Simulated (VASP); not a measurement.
# Cd (P6/mmm) in VASP: a series of runs, part 2 of 2

VASP 6.6.1. The steps go on from the part before.

**4. Single point, r2SCAN (20.58 Å³/atom)**

This run uses another cell than the first one, of 20.58 Å³/atom.

POSCAR

```
Cd
1.0
    4.9119999931      0.0000000000      0.0000000000
   -2.4559999966      4.2539167774      0.0000000000
    0.0000000000      0.0000000000      2.9550423590
Cd
3
Direct
    1.0000000000      1.0000000000      0.0000000000
    0.3333333333      0.6666666667      0.5000000000
    0.6666666667      0.3333333333      0.5000000000
```

INCAR.step1

```
SYSTEM = Cd
PREC = Accurate ; ENCUT = 520
ISMEAR = -1 ; SIGMA = 0.1
LREAL = .False. ; LASPH = .True.
NELM = 60 ; NBANDS = 25
GGA = PE ; ALGO = Normal
EDIFF = 1E-4 ; LWAVE = .True.
LCHARG = .False.
```

INCAR.step2

```
SYSTEM = Cd
PREC = Accurate ; ENCUT = 520
EDIFF = 1E-6 ; ISMEAR = -1
SIGMA = 0.1 ; LREAL = .False.
LASPH = .True. ; NELM = 60
ALGO = Normal ; ISIF = 2
LWAVE = .False. ; LCHARG = .False.
METAGGA = R2SCAN ; LMIXTAU = .True.
NBANDS = 25 ; ISTART = 1
```

KPOINTS

```
regular mesh
0
Gamma
  8 8 12
  0 0 0
```

Potentials or basis: VASP PAW PBE potentials, release 64 (Cd).

Run with:

```sh
> cat potpaw_PBE.64/Cd/POTCAR > POTCAR
> cp INCAR.step1 INCAR
> mpirun -np 1 vasp_std > vasp.out
> cp INCAR.step2 INCAR
> mpirun -np 1 vasp_std > vasp.out
```

OUTCAR:

```text
SYSTEM = Cd
   PREC = Accurate
   ENCUT = 520
   EDIFF = 1E-6
   ISMEAR = -1
   LREAL = .False.
   LASPH = .True.
   NELM = 60
   ISIF = 2
   METAGGA = R2SCAN
   ISTART = 1

 ion  position               nearest neighbor table
   1  0.000  0.000  0.000-   2 3.20   3 3.20   2 3.20   3 3.20   3 3.20   3 3.20   2 3.20   2 3.20
                             3 3.20   3 3.20   2 3.20   2 3.20
   2  0.333  0.667  0.500-   3 2.84   3 2.84   3 2.84   1 3.20   1 3.20   1 3.20   1 3.20   1 3.20
                             1 3.20
   3  0.667  0.333  0.500-   2 2.84   2 2.84   2 2.84   1 3.20   1 3.20   1 3.20   1 3.20   1 3.20
                             1 3.20

  LATTYP: Found a hexagonal cell.
 ALAT       =     4.9119999931
 C/A-ratio  =     0.6015965723

  Lattice vectors:

 A1 = (   4.9119999931,   0.0000000000,   0.0000000000)
 A2 = (  -2.4559999966,   4.2539167774,   0.0000000000)
 A3 = (   0.0000000000,   0.0000000000,   2.9550423590)

Analysis of symmetry for initial positions (statically):
=====================================================================
 Subroutine PRICEL returns:
 Original cell was already a primitive cell.

 Routine SETGRP: Setting up the symmetry group for a
 hexagonal supercell.

 Subroutine GETGRP returns: Found 24 space group operations
 (whereof 24 operations were pure point group operations)
 out of a pool of 24 trial point group operations.

The static configuration has the point symmetry D_6h.

Analysis of symmetry for dynamics (positions and initial velocities):
=====================================================================
 Subroutine PRICEL returns:
 Original cell was already a primitive cell.

 Routine SETGRP: Setting up the symmetry group for a
 hexagonal supercell.

 Subroutine GETGRP returns: Found 24 space group operations
 (whereof 24 operations were pure point group operations)
 out of a pool of 24 trial point group operations.
[... 118 lines left out ...]
   ISMEAR =    -1;   SIGMA  =   0.10  broadening in eV -4-tet -1-fermi 0-gaus
   EFERMI_NEDOS =   21; number of points for ismear=-14 and -15
   IALGO  =     38    algorithm
   IMIX   =      4    mixing-type and parameters
     AMIX     =   0.40;   BMIX     =  1.00
     AMIX_MAG =   1.60;   BMIX_MAG =  1.00
  volume/ion in A,a.u.               =      20.58       138.89
  Fermi-wavevector in a.u.,A,eV,Ry     =   1.367641  2.584466 25.448891  1.870441
  Thomas-Fermi vector in A             =   2.493675
   LORBIT       =      0    0 simple, 1 ext, 2 COOP (PROOUT), +10 PAW based schemes
   METAGGA = R2SCAN    functional components
   LHFCALC =     F    Hartree Fock is set to
   AEXX    =    0.0000 exact exchange contribution
   IVDW    =     0    specifies the selected vdW correction
   LEPSILON=     F    determine dielectric tensor
   LRPA    =     F    only Hartree local field effects (RPA)
 non-spin polarized calculation
  energy-cutoff  :      520.00
  volume of cell :       61.75
 maximum number of plane-waves:      1690
 NGX is ok and might be reduce to    40

 number of electron      36.0000006 magnetization

 Free energy of the ion-electron system (eV)
  ---------------------------------------------------
  ext. energy  EPLUGINS =         0.00000000
  ---------------------------------------------------
  free energy    TOTEN  =       -59.95539081 eV

  energy without entropy =      -59.92410681  energy(sigma->0) =      -59.93974881

 E-fermi :   3.4471     XC(G=0): -12.1268

 val. band max:        3.4054051956   @ k =   0.1250   0.0000   0.0833
 cond. band min:       3.4538089085   @ k =   0.2500   0.2500   0.5000
 fundamental gap:      0.0484037129
 Fermi energy:         3.4470808775

 k-point     1 :       0.0000    0.0000    0.0000
  band No.  band energies     occupation
      1      -7.3639      2.00000
      2      -6.7079      2.00000
      3      -6.6790      2.00000
      4      -6.5252      2.00000
      5      -6.5252      2.00000
      6      -6.3520      2.00000
[... 661 lines left out ...]
     24      13.0013      0.00000
     25      14.0221      0.00000

 [... further k-points ...]

------------------------ aborting loop because EDIFF is reached ----------------------------------------

  FORCE on cell =-STRESS in cart. coord.  units (eV):
  Direction    XX          YY          ZZ          XY          YZ          ZX
  --------------------------------------------------------------------------------------
  -------------------------------------------------------------------------------------
  Total        2.2239268      2.2239268      1.9628866     -0.0000000      0.0000000      0.0000000
  in kB       57.7058728     57.7058728     50.9324706     -0.0000000      0.0000000      0.0000000
  external PRESSURE =      55.4480720 kB  Pullay stress =       0.0000000 kB

 VOLUME and BASIS-vectors are now :
 -----------------------------------------------------------------------------
  energy-cutoff  :      520.00
  volume of cell :       61.75
      direct lattice vectors                 reciprocal lattice vectors
     4.911999993  0.000000000  0.000000000     0.203583062  0.117538736  0.000000000
    -2.455999997  4.253916777  0.000000000     0.000000000  0.235077471  0.000000000
     0.000000000  0.000000000  2.955042359     0.000000000  0.000000000  0.338404625

 POSITION                                       TOTAL-FORCE (eV/Angst)
 -----------------------------------------------------------------------------------
      0.00000      0.00000      0.00000        -0.000000      0.000000      0.000000
     -0.00000      2.83594      1.47752        -0.000000      0.000000      0.000000
      2.45600      1.41797      1.47752         0.000000     -0.000000     -0.000000
 -----------------------------------------------------------------------------------
    total drift:                                0.000000     -0.000000      0.000000

  FREE ENERGIE OF THE ION-ELECTRON SYSTEM (eV)
  ---------------------------------------------------
  free  energy   TOTEN  =       -59.9553908054 eV

  energy  without entropy=      -59.9241068078  energy(sigma->0) =      -59.93974881
```

OSZICAR.step1:

```text
N       E                     dE             d eps       ncg     rms          rms(c)
DAV:   1     0.291711259540E+03    0.29171E+03   -0.19864E+04  3540   0.147E+03
DAV:   2     0.514903926544E+01   -0.28656E+03   -0.27624E+03  3558   0.391E+02
DAV:   3    -0.202164667559E+01   -0.71707E+01   -0.71514E+01  4080   0.726E+01
DAV:   4    -0.203559090257E+01   -0.13944E-01   -0.13942E-01  3873   0.288E+00
DAV:   5    -0.203562952614E+01   -0.38624E-04   -0.38623E-04  4190   0.146E-01    0.662E+00
DAV:   6    -0.188242835919E+01    0.15320E+00   -0.39724E-01  4031   0.682E+00    0.505E+00
DAV:   7    -0.187203153689E+01    0.10397E-01   -0.51995E-02  3960   0.196E+00    0.211E+00
DAV:   8    -0.187165866410E+01    0.37287E-03   -0.59076E-03  3844   0.894E-01    0.120E-01
DAV:   9    -0.187170877390E+01   -0.50110E-04   -0.35284E-05  2424   0.629E-02
   1 F= -.18717088E+01 E0= -.18551911E+01  d E =-.330354E-01
```

Wall time 4.4 min (1 thread of Intel Xeon Platinum 8488C (Sapphire Rapids), shared host); peak memory 0.24 GiB.

Results:

- Free energy: -59.9554 eV
- Pressure: 5.5 GPa
- Band gap on the k mesh: zero (bands 18 and 19 overlap by 4.65 eV)

Levels at points of the mesh, in eV from the Fermi level:
```tsv
k point	band 16	band 17	band 18	band 19	band 20	band 21
(0.00, 0.00, 0.00)	-8.98	0.54	0.69	0.69	0.72	0.72
(0.50, 0.00, 0.00)	-7.08	-6.99	-2.68	-0.99	7.54	7.55
(0.00, 0.00, 0.50)	-4.19	-4.05	3.66	3.84	3.84	4.19
(0.50, 0.00, 0.50)	-2.63	-1.94	-1.35	-0.82	2.44	2.64
```

Caveat: the cell stands under pressure; the PAW data sets were made with another functional, which shifts forces and pressure a little.

**5. Single point, r2SCAN (21.48 Å³/atom)**

This run uses another cell than the first one, of 21.48 Å³/atom.

POSCAR

```
Cd
1.0
    4.9821809034      0.0000000000      0.0000000000
   -2.4910904517      4.3146952286      0.0000000000
    0.0000000000      0.0000000000      2.9972629540
Cd
3
Direct
    1.0000000000      1.0000000000      0.0000000000
    0.3333333333      0.6666666667      0.5000000000
    0.6666666667      0.3333333333      0.5000000000
```

INCAR.step1

```
SYSTEM = Cd
ALGO = Normal
EDIFF = 1E-4
ENCUT = 520
GGA = PE
ISMEAR = -1
LASPH = .TRUE.
LCHARG = .FALSE.
LREAL = .FALSE.
LWAVE = .TRUE.
NBANDS = 25
NELM = 80
PREC = Accurate
SIGMA = 0.1
```

INCAR.step2

```
SYSTEM = Cd
ALGO = Normal
EDIFF = 1E-6
ENCUT = 520
ISIF = 2
ISMEAR = -1
ISTART = 1
LASPH = .TRUE.
LCHARG = .FALSE.
LMIXTAU = .TRUE.
LREAL = .FALSE.
LWAVE = .FALSE.
METAGGA = R2SCAN
NBANDS = 25
NELM = 80
PREC = Accurate
SIGMA = 0.1
```

KPOINTS

```
k-points
0
G
  8 8 12
  0 0 0
```

Run with:

```sh
> cat potpaw_PBE.64/Cd/POTCAR > POTCAR
> cp INCAR.step1 INCAR
> mpirun -np 1 vasp_std > vasp.out
> cp INCAR.step2 INCAR
> mpirun -np 1 vasp_std > vasp.out
```

Wall time 5.5 min (1 thread of Intel Xeon Platinum 8488C (Sapphire Rapids), shared host); peak memory 0.25 GiB.

It converged, with:

| Quantity | Value |
| --- | --- |
| Free energy | -60.0223 eV |
| Pressure | 2.6 GPa |
| Band gap on the k mesh | zero (bands 18 and 19 overlap by 4.68 eV) |

Stress tensor (GPa, compression positive):
```
2.79 0.00 0.00
0.00 2.79 0.00
0.00 0.00 2.15
```

Levels at points of the mesh, in eV from the Fermi level:
```csv
k point,band 15,band 16,band 17,band 18,band 19,band 20,band 21,band 22
"(0.00, 0.00, 0.00)",-8.90,-8.90,0.44,0.66,0.74,0.74,0.78,0.78
"(0.50, 0.00, 0.00)",-8.85,-6.82,-6.75,-2.47,-1.05,7.31,7.32,7.90
"(0.00, 0.00, 0.50)",-8.65,-4.08,-3.86,3.63,3.79,3.79,4.07,5.01
"(0.50, 0.00, 0.50)",-8.75,-2.47,-1.76,-1.38,-0.81,2.42,2.59,3.09
```

Caveat: the PAW data sets were made with another functional, which shifts forces and pressure a little.

**6. Summary**

| cell | k mesh | gap on the mesh (eV) | pressure (GPa) |
| --- | --- | --- | --- |
| a = 5.050, b = 5.050, c = 3.038 Å, angles 90.0, 90.0, 120.0°, 3 atoms | 7 × 7 × 10 | none | 0.3 |
| a = 4.840, b = 4.840, c = 2.912 Å, angles 90.0, 90.0, 120.0°, 3 atoms | 8 × 8 × 12 | none | 9.4 |
| a = 4.912, b = 4.912, c = 2.955 Å, angles 90.0, 90.0, 120.0°, 3 atoms | 8 × 8 × 12 | none | 5.5 |
| a = 4.982, b = 4.982, c = 2.997 Å, angles 90.0, 90.0, 120.0°, 3 atoms | 8 × 8 × 12 | none | 2.6 |

Alike in all rows: task single point; level r2SCAN; potentials or basis VASP PAW PBE potentials, release 64 (Cd); no spin polarisation; cutoff (eV) 520; smearing fermi-dirac 0.1 eV.

Caveats: the PAW data sets were made with another functional, which shifts forces and pressure a little; the cell stands under pressure (at least some runs).

Absolute energies hang on the potentials; compare differences alone.

The gap in the log of VASP goes by the Fermi energy; the results here count the filled bands.